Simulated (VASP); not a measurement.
# Sb (Im-3m) in VASP: further runs

Runs on Sb. Level: BLYP. Tasks: single point, relaxation of cell and atoms.

Everything below comes from runs of VASP 6.6.1. Logs are shortened: lines on timing, memory, paths and dates and some standing lists are left out, and cuts for length are marked.

## Step 1: The cell of the first run

The structure is cubic, space group Im-3m (No. 229). The conventional cell has a = 3.912 Å, b = 3.912 Å, c = 3.912 Å, α = 90.00°, β = 90.00°, γ = 90.00°. Within 4.5 Å of Sb (site symmetry m-3m) lie 14 Sb at 3.39 to 3.91 Å.

This isn't the form of Sb at room conditions, which is rhombohedral.

## Step 2: Single point, BLYP

File INCAR:

```
SYSTEM = Sb
  AGGAC = 1.0
  AGGAX = 1.0
  ALDAC = 0.0
  ALDAX = 1.0
  ALGO = Normal
  EDIFF = 1E-6
  ENCUT = 500
  GGA = B5
  GGA_COMPAT = .False.
  ISIF = 2
  ISMEAR = -1
  LASPH = .True.
  LCHARG = .True.
  LELF = .True.
  LREAL = .False.
  LVHAR = .True.
  LWAVE = .False.
  NBANDS = 8
  NELM = 120
  PREC = Accurate
  SIGMA = 0.1
```

File KPOINTS:

```
k-points
0
Gamma
  12 12 12
  0 0 0
```

File POSCAR:

```
Sb
1.0
   -1.9562262643      1.9562262643      1.9562262643
    1.9562262643     -1.9562262643      1.9562262643
    1.9562262643      1.9562262643     -1.9562262643
Sb
1
Direct
    0.0000000000      0.0000000000      0.0000000000
```

Potentials or basis: VASP PAW PBE potentials, release 64 (Sb).

On the command line:

```sh
cat potpaw_PBE.64/Sb/POTCAR > POTCAR
mpirun -np 1 vasp_std > vasp.out
```

OUTCAR:

```text
SYSTEM = Sb
   EDIFF = 1E-6
   ENCUT = 500
   GGA = B5
   ISIF = 2
   ISMEAR = -1
   LASPH = .True.
   LREAL = .False.
   NELM = 120
   PREC = Accurate

 ion  position               nearest neighbor table
   1  0.000  0.000  0.000-

  LATTYP: Found a body centered cubic cell.
 ALAT       =     3.9124525286

  Lattice vectors:

 A1 = (  -1.9562262643,   1.9562262643,   1.9562262643)
 A2 = (   1.9562262643,  -1.9562262643,   1.9562262643)
 A3 = (   1.9562262643,   1.9562262643,  -1.9562262643)

Analysis of symmetry for initial positions (statically):
=====================================================================
 Subroutine PRICEL returns:
 Original cell was already a primitive cell.

 Routine SETGRP: Setting up the symmetry group for a
 body centered cubic supercell.

 Subroutine GETGRP returns: Found 48 space group operations
 (whereof 48 operations were pure point group operations)
 out of a pool of 48 trial point group operations.

The static configuration has the point symmetry O_h .

Analysis of symmetry for dynamics (positions and initial velocities):
=====================================================================
 Subroutine PRICEL returns:
 Original cell was already a primitive cell.

 Routine SETGRP: Setting up the symmetry group for a
 body centered cubic supercell.

 Subroutine GETGRP returns: Found 48 space group operations
 (whereof 48 operations were pure point group operations)
 out of a pool of 48 trial point group operations.

The dynamic configuration has the point symmetry O_h .

 Subroutine INISYM returns: Found 48 space group operations
 (whereof 48 operations are pure point group operations),
 and found     1 'primitive' translations

----------------------------------------------------------------------------------------

                                     Primitive cell

  volume of cell :      29.9445

  direct lattice vectors                    reciprocal lattice vectors
    -1.956226264  1.956226264  1.956226264     0.000000000  0.255594156  0.255594156
     1.956226264 -1.956226264  1.956226264     0.255594156  0.000000000  0.255594156
     1.956226264  1.956226264 -1.956226264     0.255594156  0.255594156  0.000000000

  length of vectors
     3.388283281  3.388283281  3.388283281     0.361464721  0.361464721  0.361464721

  position of ions in fractional coordinates (direct lattice)
     0.000000000  0.000000000  0.000000000

  ion indices of the primitive-cell ions
   primitive index   ion index
                 1           1

----------------------------------------------------------------------------------------

 KPOINTS: k-points

Automatic generation of k-mesh.
 Grid dimensions read from file:
 generate k-points for:   12   12   12

 Generating k-lattice:

  Cartesian coordinates                     Fractional coordinates (reciprocal lattice)
     0.000000000  0.021299513  0.021299513     0.083333333  0.000000000  0.000000000
     0.021299513  0.000000000  0.021299513     0.000000000  0.083333333  0.000000000
     0.021299513  0.021299513  0.000000000     0.000000000  0.000000000  0.083333333

  Length of vectors
     0.030122060  0.030122060  0.030122060

  Shift w.r.t. Gamma in fractional coordinates (k-lattice)
     0.000000000  0.000000000  0.000000000

 Subroutine IBZKPT returns following result:
 ===========================================

 Found     72 irreducible k-points:

 Following reciprocal coordinates:
            Coordinates               Weight
  0.000000  0.000000  0.000000      1.000000
  0.083333  0.000000  0.000000     12.000000
  0.166667  0.000000  0.000000     12.000000
  0.250000  0.000000  0.000000     12.000000
  0.333333  0.000000  0.000000     12.000000
  0.416667  0.000000  0.000000     12.000000
[... 16 lines left out ...]
  0.333333  0.083333  0.083333     24.000000
  0.416667  0.083333  0.083333     12.000000
 [... further k-points ...]
   k-points           NKPTS =     72   k-points in BZ     NKDIM =     72   number of bands    NBANDS=      8
   number of dos      NEDOS =    301   number of ions     NIONS =      1
   total plane-waves  NPLWV =  21952
   dimension x,y,z NGX =    28 NGY =   28 NGZ =   28
   dimension x,y,z NGXF=    56 NGYF=   56 NGZF=   56
   ions per type =               1
   NGX,Y,Z   is equivalent  to a cutoff of  13.74, 13.74, 13.74 a.u.
   NGXF,Y,Z  is equivalent  to a cutoff of  27.48, 27.48, 27.48 a.u.
 SYSTEM =  Sb
   PREC   = accura    normal or accurate (medium, high low for compatibility)
   ISTART =      0    job   : 0-new  1-cont  2-samecut
   ICHARG =      2    charge: 1-file 2-atom 10-const
   ISPIN  =      1    spin polarized calculation?
   LNONCOLLINEAR =      F non collinear calculations
   LSORBIT =      F    spin-orbit coupling
   LASPH  =      T    aspherical Exc in radial PAW
   ENCUT  =  500.0 eV  36.75 Ry    6.06 a.u.   6.18  6.18  6.18*2*pi/ulx,y,z
   NELM   =    120;   NELMIN=  2; NELMDL= -5     # of ELM steps
   EDIFF  = 0.1E-05   stopping-criterion for ELM
   LREAL  =      F    real-space projection
   EDIFFG = 0.1E-04   stopping-criterion for IOM
   NSW    =      0    number of steps for IOM
   IBRION =     -1    ionic relax: 0-MD 1-quasi-New 2-CG
   NFREE  =      0    steps in history (QN), initial steepest desc. (CG)
   ISIF   =      2    stress and relaxation
   ISYM   =      2    0-nonsym 1-usesym 2-fastsym
   POTIM  = 0.5000    time-step for ionic-motion
   TEBEG  =    0.0;   TEEND  =   0.0 temperature during run
   PSTRESS=    0.0 pullay stress
   NELECT =       5.0000    total number of electrons
   NUPDOWN=      -1.0000    fix difference up-down
   EMIN   =  10.00;   EMAX   =-10.00  energy-range for DOS
   EFERMI =   0.00;   METHOD = LEGACY
   ISMEAR =    -1;   SIGMA  =   0.10  broadening in eV -4-tet -1-fermi 0-gaus
   EFERMI_NEDOS =   21; number of points for ismear=-14 and -15
   IALGO  =     38    algorithm
   IMIX   =      4    mixing-type and parameters
     AMIX     =   0.40;   BMIX     =  1.00
     AMIX_MAG =   1.60;   BMIX_MAG =  1.00
  volume/ion in A,a.u.               =      29.94       202.08
  Fermi-wavevector in a.u.,A,eV,Ry     =   0.901486  1.703562 11.057147  0.812677
  Thomas-Fermi vector in A             =   2.024573
   LORBIT       =      0    0 simple, 1 ext, 2 COOP (PROOUT), +10 PAW based schemes
   GGA     = B5    functional components
   LHFCALC =     F    Hartree Fock is set to
   AEXX    =    0.0000 exact exchange contribution
   IVDW    =     0    specifies the selected vdW correction
   LEPSILON=     F    determine dielectric tensor
   LRPA    =     F    only Hartree local field effects (RPA)
 non-spin polarized calculation
  energy-cutoff  :      500.00
  volume of cell :       29.94
 maximum number of plane-waves:       784
 NGX is ok and might be reduce to    28

 number of electron       5.0000000 magnetization

 Free energy of the ion-electron system (eV)
  ---------------------------------------------------
  ext. energy  EPLUGINS =         0.00000000
  ---------------------------------------------------
  free energy    TOTEN  =        -3.03936266 eV

  energy without entropy =       -3.02161305  energy(sigma->0) =       -3.03048786

 E-fermi :   7.5959     XC(G=0):  -9.1074

 val. band max:        7.5426898602   @ k =  -0.3333   0.3333   0.2500
 cond. band min:       7.5962778073   @ k =  -0.4167   0.5000   0.0833
 fundamental gap:      0.0535879471
 Fermi energy:         7.5958721340

 k-point     1 :       0.0000    0.0000    0.0000
  band No.  band energies     occupation
      1      -4.4736      2.00000
      2      12.1174      0.00000
      3      12.1174      0.00000
      4      12.1174      0.00000
      5      17.8300      0.00000
      6      17.8300      0.00000
      7      17.8300      0.00000
      8      18.9583      0.00000

 k-point     2 :       0.0833    0.0000    0.0000
  band No.  band energies     occupation
      1      -4.3447      2.00000
      2      11.2027      0.00000
      3      11.7590      0.00000
      4      12.0375      0.00000
      5      17.2092      0.00000
      6      17.2327      0.00000
      7      18.3603      0.00000
      8      18.8921      0.00000

 k-point     3 :       0.1667    0.0000    0.0000
  band No.  band energies     occupation
      1      -3.9612      2.00000
      2       9.2604      0.00000
      3      10.9794      0.00000
      4      11.8145      0.00000
      5      16.0671      0.00000
      6      16.3171      0.00000
      7      18.6469      0.00000
      8      19.0890      0.00000

 k-point     4 :       0.2500    0.0000    0.0000
  band No.  band energies     occupation
      1      -3.3373      2.00000
      2       7.1131      1.98412
      3      10.1648      0.00000
      4      11.5072      0.00000
      5      15.1255      0.00000
      6      15.5753      0.00000
      7      18.8248      0.00000
      8      19.5753      0.00000

 k-point     5 :       0.3333    0.0000    0.0000
  band No.  band energies     occupation
      1      -2.5136      2.00000
      2       5.0999      2.00000
      3       9.5059      0.00000
      4      11.2056      0.00000
      5      14.4687      0.00000
      6      15.0366      0.00000
      7      19.4060      0.00000
      8      20.2779      0.00000
[... 177 lines left out ...]
 k-point    22 :       0.2500    0.0833    0.0833
  band No.  band energies     occupation
      1      -2.2923      2.00000
      2       5.1573      2.00000
      3       8.4369      0.00045
      4       9.7803      0.00000
      5      16.1641      0.00000
      6      16.5187      0.00000
      7      19.9404      0.00000
      8      20.4729      0.00000

 k-point    23 :       0.3333    0.0833    0.0833
  band No.  band energies     occupation
      1      -1.4413      2.00000
      2       3.6911      2.00000
      3       7.8738      0.11692
      4       9.4880      0.00000
      5      15.8685      0.00000
      6      16.4139      0.00000
      7      20.6969      0.00000
      8      21.3599      0.00000

 k-point    24 :       0.4167    0.0833    0.0833
  band No.  band energies     occupation
      1      -0.9959      2.00000
      2       3.0288      2.00000
      3       7.6910      0.55709
      4       9.3871      0.00000
      5      15.7640      0.00000
      6      16.3673      0.00000
      7      21.3939      0.00000
      8      22.1540      0.00000

 [... further k-points ...]
[... 5 lines left out ...]
  --------------------------------------------------------------------------------------
  -------------------------------------------------------------------------------------
  Total        0.0232615      0.0232615      0.0232615     -0.0000000      0.0000000     -0.0000000
  in kB        1.2446043      1.2446043      1.2446043     -0.0000000      0.0000000     -0.0000000
  external PRESSURE =       1.2446043 kB  Pullay stress =       0.0000000 kB

 VOLUME and BASIS-vectors are now :
 -----------------------------------------------------------------------------
  energy-cutoff  :      500.00
  volume of cell :       29.94
      direct lattice vectors                 reciprocal lattice vectors
    -1.956226264  1.956226264  1.956226264     0.000000000  0.255594156  0.255594156
     1.956226264 -1.956226264  1.956226264     0.255594156  0.000000000  0.255594156
     1.956226264  1.956226264 -1.956226264     0.255594156  0.255594156  0.000000000

 POSITION                                       TOTAL-FORCE (eV/Angst)
 -----------------------------------------------------------------------------------
      0.00000      0.00000      0.00000         0.000000     -0.000000      0.000000
 -----------------------------------------------------------------------------------
    total drift:                                0.000000      0.000000     -0.000000

  FREE ENERGIE OF THE ION-ELECTRON SYSTEM (eV)
  ---------------------------------------------------
  free  energy   TOTEN  =        -3.0393626644 eV

  energy  without entropy=       -3.0216130546  energy(sigma->0) =       -3.03048786
```

Wall time 32 s (1 thread of Intel Xeon 8259CL, shared host); peak memory 0.16 GiB.

Results:

```
Free energy            : -3.0394 eV
Pressure               : 0.1 GPa
Band gap on the k mesh : zero (an odd number of electrons rules out a gap without spin polarisation)
```

Caveat: the PAW data sets were made with another functional, which shifts forces and pressure a little; spin-orbit coupling is left out, which moves the levels of the heavy elements; an odd number of electrons without spin polarisation forces a metal; a magnetic or distorted state may lie lower.

(Continued in part 2 of 2.)

The gap in the log of VASP goes by the Fermi energy; the results here count the filled bands.